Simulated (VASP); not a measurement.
# H10SO4 in VASP: single point with r2SCAN

Aim: the single point of H10SO4 with r2SCAN.

Program: VASP 6.6.1. These are calculated values, not measurements. Logs are shortened: lines on timing, memory, paths and dates and some standing lists are left out, and cuts for length are marked.

**1. The cell of the first run**

The cell holds a disordered packing, 15 atoms: a = 5.828 Å, b = 5.828 Å, c = 5.828 Å, α = 90.00°, β = 90.00°, γ = 90.00°.

**2. Single point, r2SCAN**

Contents of POSCAR:

```
H10SO4
1.0
    5.8284770000      0.0000000000      0.0000000000
    0.0000000000      5.8284770000      0.0000000000
    0.0000000000      0.0000000000      5.8284770000
O H S
4 10 1
Direct
    0.8423329612      0.7125270731      0.2541980912
    0.2733268135      0.4614690415      0.1596432008
    0.7933214475      0.1299438613      0.9937886889
    0.1919447450      0.1966418683      0.7252167227
    0.8333485228      0.8542145130      0.1660149477
    0.9911224347      0.6469898818      0.2186562880
    0.4114665526      0.5505609655      0.1346860952
    0.2563518542      0.3748904824      0.0178107018
    0.7668836542      0.2789670582      1.0605369302
    0.9212741251      0.1529266245      0.8888172266
    0.1793099691      0.2579591650      0.5722309691
    0.2933089136      0.0638147302      0.7105390587
    0.6961814043      0.7873314479      0.5762517837
    0.4454023599      0.5929656027      0.5646368224
    0.5229367422      0.7409790847      0.7221473730
```

Contents of INCAR.step1:

```
ALGO     = Normal         # electronic algorithm
EDIFF    = 1E-5           # SCF threshold, eV
ENCUT    = 1100           # plane-wave cutoff, eV
GGA      = PE             # functional
GGA_COMPAT= F            
ISMEAR   = -1             # smearing method
LASPH    = T              # aspherical terms in the spheres
LCHARG   = F              # write CHGCAR
LREAL    = Auto         
LWAVE    = T              # write WAVECAR
NBANDS   = 33             # bands
NELM     = 120            # most SCF steps
PREC     = Accurate       # precision mode
SIGMA    = 0.02           # smearing width, eV
```

Contents of INCAR.step2:

```
ALGO     = Normal         # electronic algorithm
EDIFF    = 1E-6           # SCF threshold, eV
ENCUT    = 1100           # plane-wave cutoff, eV
GGA_COMPAT= F            
ISIF     = 2              # what is computed and relaxed
ISMEAR   = -1             # smearing method
ISTART   = 1            
LASPH    = T              # aspherical terms in the spheres
LCHARG   = F              # write CHGCAR
LMIXTAU  = T            
LREAL    = Auto         
LWAVE    = F              # write WAVECAR
METAGGA  = R2SCAN         # meta-GGA
NBANDS   = 33             # bands
NELM     = 120            # most SCF steps
PREC     = Accurate       # precision mode
SIGMA    = 0.02           # smearing width, eV
```

Contents of KPOINTS:

```
k-points
0
Gamma
  1 1 1
```

Potentials or basis: VASP PAW PBE potentials, release 64 (O_h, H_h, S).

Started as:

```bash
> cat potpaw_PBE.64/O_h/POTCAR potpaw_PBE.64/H_h/POTCAR potpaw_PBE.64/S/POTCAR > POTCAR
> cp INCAR.step1 INCAR
> mpirun -np 1 vasp_gam > vasp.out
> cp INCAR.step2 INCAR
> mpirun -np 1 vasp_gam > vasp.out
```

OUTCAR:

```text
EDIFF = 1E-6
   ENCUT = 1100
   ISIF = 2
   ISMEAR = -1
   ISTART = 1
   LASPH = T
   LREAL = Auto
   METAGGA = R2SCAN
   NELM = 120
   PREC = Accurate

 ion  position               nearest neighbor table
   1  0.842  0.713  0.254-   6 0.97   5 0.97
   2  0.273  0.461  0.160-   7 0.97   8 0.97
   3  0.793  0.130  0.994-   9 0.96  10 0.97
   4  0.192  0.197  0.725-  11 0.96  12 0.98
   5  0.833  0.854  0.166-   1 0.97
   6  0.991  0.647  0.219-   1 0.97
   7  0.411  0.551  0.135-   2 0.97
   8  0.256  0.375  0.018-   2 0.97
   9  0.767  0.279  0.061-   3 0.96
  10  0.921  0.153  0.889-   3 0.97
  11  0.179  0.258  0.572-   4 0.96
  12  0.293  0.064  0.711-   4 0.98
  13  0.696  0.787  0.576-  15 1.35
  14  0.445  0.593  0.565-  15 1.34
  15  0.523  0.741  0.722-  14 1.34  13 1.35

  LATTYP: Found a simple cubic cell.
 ALAT       =     5.8284770000

  Lattice vectors:

 A1 = (   5.8284770000,   0.0000000000,   0.0000000000)
 A2 = (   0.0000000000,   5.8284770000,   0.0000000000)
 A3 = (   0.0000000000,   0.0000000000,   5.8284770000)

Analysis of symmetry for initial positions (statically):
=====================================================================
 Subroutine PRICEL returns:
 Original cell was already a primitive cell.

 Routine SETGRP: Setting up the symmetry group for a
 simple cubic supercell.

 Subroutine GETGRP returns: Found  1 space group operations
 (whereof  1 operations were pure point group operations)
 out of a pool of 48 trial point group operations.

The static configuration has the point symmetry C_1 .

Analysis of symmetry for dynamics (positions and initial velocities):
=====================================================================
 Subroutine PRICEL returns:
 Original cell was already a primitive cell.

 Routine SETGRP: Setting up the symmetry group for a
 simple cubic supercell.

 Subroutine GETGRP returns: Found  1 space group operations
 (whereof  1 operations were pure point group operations)
 out of a pool of 48 trial point group operations.

The dynamic configuration has the point symmetry C_1 .

 Subroutine INISYM returns: Found  1 space group operations
[... 109 lines left out ...]
   PSTRESS=    0.0 pullay stress
   NELECT =      40.0000    total number of electrons
   NUPDOWN=      -1.0000    fix difference up-down
   EMIN   =  10.00;   EMAX   =-10.00  energy-range for DOS
   EFERMI =   0.00;   METHOD = LEGACY
   ISMEAR =    -1;   SIGMA  =   0.02  broadening in eV -4-tet -1-fermi 0-gaus
   EFERMI_NEDOS =   21; number of points for ismear=-14 and -15
   IALGO  =     38    algorithm
   IMIX   =      4    mixing-type and parameters
     AMIX     =   0.40;   BMIX     =  1.00
     AMIX_MAG =   1.60;   BMIX_MAG =  1.00
  volume/ion in A,a.u.               =      13.20        89.08
  Fermi-wavevector in a.u.,A,eV,Ry     =   0.960594  1.815259 12.554644  0.922740
  Thomas-Fermi vector in A             =   2.089892
   LORBIT       =      0    0 simple, 1 ext, 2 COOP (PROOUT), +10 PAW based schemes
   METAGGA = R2SCAN    functional components
   LHFCALC =     F    Hartree Fock is set to
   AEXX    =    0.0000 exact exchange contribution
   IVDW    =     0    specifies the selected vdW correction
   LEPSILON=     F    determine dielectric tensor
   LRPA    =     F    only Hartree local field effects (RPA)
 non-spin polarized calculation
  energy-cutoff  :     1100.00
  volume of cell :      198.00
 maximum number of plane-waves:      8188
 NGX is ok and might be reduce to    64
   NGX = 31   NGY = 31   NGZ = 31

 number of electron      39.9999999 magnetization

 Free energy of the ion-electron system (eV)
  ---------------------------------------------------
  ext. energy  EPLUGINS =         0.00000000
  ---------------------------------------------------
  free energy    TOTEN  =       -78.55747864 eV

  energy without entropy =      -78.55747864  energy(sigma->0) =      -78.55747864

 E-fermi :  -2.9200     XC(G=0):  -6.3757

 val. band max:       -3.4292002943   @ k =   0.0000   0.0000   0.0000
 cond. band min:       1.2716481182   @ k =   0.0000   0.0000   0.0000
 fundamental gap:      4.7008484125
 Fermi energy:        -2.9199661583

 k-point     1 :       0.0000    0.0000    0.0000
  band No.  band energies     occupation
      1     -24.0602      2.00000
      2     -23.6940      2.00000
      3     -23.4377      2.00000
      4     -22.9296      2.00000
      5     -16.0792      2.00000
      6     -10.9072      2.00000
[... 24 lines left out ...]
     31       8.0913      0.00000
     32       8.4754      0.00000
 [bands above 32 left out]

------------------------ aborting loop because EDIFF is reached ----------------------------------------

  FORCE on cell =-STRESS in cart. coord.  units (eV):
  Direction    XX          YY          ZZ          XY          YZ          ZX
  --------------------------------------------------------------------------------------
  -------------------------------------------------------------------------------------
  Total       -0.1694611     -0.5950719     -1.0786525      0.3190800     -0.2676988      0.0688622
  in kB       -1.3712459     -4.8152050     -8.7282441      2.5819329     -2.1661660      0.5572194
  external PRESSURE =      -4.9715650 kB  Pullay stress =       0.0000000 kB

 VOLUME and BASIS-vectors are now :
 -----------------------------------------------------------------------------
  energy-cutoff  :     1100.00
  volume of cell :      198.00
      direct lattice vectors                 reciprocal lattice vectors
     5.828477000  0.000000000  0.000000000     0.171571407  0.000000000  0.000000000
     0.000000000  5.828477000  0.000000000     0.000000000  0.171571407  0.000000000
     0.000000000  0.000000000  5.828477000     0.000000000  0.000000000  0.171571407

 POSITION                                       TOTAL-FORCE (eV/Angst)
 -----------------------------------------------------------------------------------
      4.90952      4.15295      1.48159        -0.024786      0.010630      0.016493
      1.59308      2.68966      0.93048         0.055359      0.038650     -0.060153
      4.62386      0.75737      5.79227         0.015106     -0.010852     -0.011305
      1.11875      1.14612      4.22691        -0.029130     -0.003787      0.045219
      4.85715      4.97877      0.96761        -0.009840     -0.004115     -0.001385
      5.77673      3.77097      1.27443         0.023233     -0.003683      0.012984
      2.39822      3.20893      0.78501        -0.084294     -0.069878      0.020863
      1.49414      2.18504      0.10381         0.036396      0.040540      0.040320
      4.46976      1.62595      0.35284        -0.021961     -0.002339     -0.006983
      5.36963      0.89133      5.18045         0.035153     -0.001782     -0.019745
      1.04510      1.50351      3.33524        -0.003555      0.012023     -0.027495
      1.70954      0.37194      4.14136         0.019870     -0.010416     -0.000390
      4.05768      4.58894      3.35867         0.105418      0.123007      0.095274
      2.59602      3.45609      3.29097        -0.203328     -0.074484      0.113447
      3.04792      4.31878      4.20902         0.086358     -0.043515     -0.217145
 -----------------------------------------------------------------------------------
    total drift:                                0.000442      0.003544      0.013302

  FREE ENERGIE OF THE ION-ELECTRON SYSTEM (eV)
  ---------------------------------------------------
  free  energy   TOTEN  =       -78.5574786357 eV

  energy  without entropy=      -78.5574786357  energy(sigma->0) =      -78.55747864
```

OUTCAR.step1:

```text
EDIFF = 1E-5
   ENCUT = 1100
   GGA = PE
   ISMEAR = -1
   LASPH = T
[... 281 lines left out ...]
      1.70954      0.37194      4.14136         0.290383     -0.388159     -0.034430
      4.05768      4.58894      3.35867         0.280815      0.137490     -0.099137
      2.59602      3.45609      3.29097        -0.264974     -0.204275     -0.049298
      3.04792      4.31878      4.20902        -0.045579      0.105812      0.118445
 -----------------------------------------------------------------------------------
    total drift:                                0.000994      0.004799      0.013750

  FREE ENERGIE OF THE ION-ELECTRON SYSTEM (eV)
  ---------------------------------------------------
  free  energy   TOTEN  =       -69.8257582904 eV

  energy  without entropy=      -69.8257582903  energy(sigma->0) =      -69.82575829
```

Run time: 2.5 min. Hardware: 1 thread of Intel Xeon Platinum 8375C at 2.90GHz (Ice Lake), shared host; peak memory 0.6 GiB.

What came out:

```yaml
Free_energy: -78.5575 eV
Pressure: -0.5 GPa
Largest_force: 0.244 eV/Å
```

Forces in eV/Å, atoms in the order of the input:
```
O   -0.025  0.011  0.016
O    0.055  0.039 -0.060
O    0.015 -0.011 -0.011
O   -0.029 -0.004  0.045
H   -0.010 -0.004 -0.001
H    0.023 -0.004  0.013
H   -0.084 -0.070  0.021
H    0.036  0.041  0.040
H   -0.022 -0.002 -0.007
H    0.035 -0.002 -0.020
H   -0.004  0.012 -0.027
H    0.020 -0.010  0.000
H    0.105  0.123  0.095
H   -0.203 -0.074  0.113
S    0.086 -0.044 -0.217
```

Stress tensor (GPa, compression positive):
```
-0.14  0.26  0.06
 0.26 -0.48 -0.22
 0.06 -0.22 -0.87
```

Levels at points of the mesh, in eV from the Fermi level:
```csv
k point,band 18,band 19,band 20,band 21,band 22,band 23
"(0.00, 0.00, 0.00)",-1.64,-1.35,-0.51,4.19,6.14,7.38
```

Caveat: the k points lie up to 1.08 Å⁻¹ apart, too coarse for converged energies, forces and pressures; the PAW data sets were made with another functional, which shifts forces and pressure a little.
